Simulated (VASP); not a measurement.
A run of VASP 6.6.1 is set up as follows.

File INCAR:

```
SYSTEM = P
PREC = Accurate
ENCUT = 500
EDIFF = 1E-6
ISMEAR = -1
SIGMA = 0.03
LREAL = .False.
LASPH = .True.
NELM = 120
ALGO = Normal
ISIF = 2
LWAVE = .False.
LCHARG = .False.
GGA = PE
NBANDS = 8
GGA_COMPAT = .False.
```

KPOINTS

```
Automatic mesh
0
Gamma
  4 4 4
  0 0 0
```

File POSCAR:

```
P
1.0
    2.4463354221      0.0000000000      0.0000000000
    0.0000000000      2.4463354221      0.0000000000
    0.0000000000      0.0000000000      2.4463354221
P
1
Direct
    0.0000000000      0.0000000000      0.0000000000
```

Potentials or basis: VASP PAW PBE potentials, release 64 (P).

Run with:

```sh
$ cat potpaw_PBE.64/P/POTCAR > POTCAR
$ mpirun -np 1 vasp_std > vasp.out
```

(1) Predict the pressure.

Answers

(1) -0.2 GPa.

Caveat: the k points lie up to 0.64 Å⁻¹ apart.

Timing: the PBE single point behind this took 1.8 s of wall time on one MPI rank of Intel Xeon 8259CL. The host was shared with other jobs, which can slow a run.
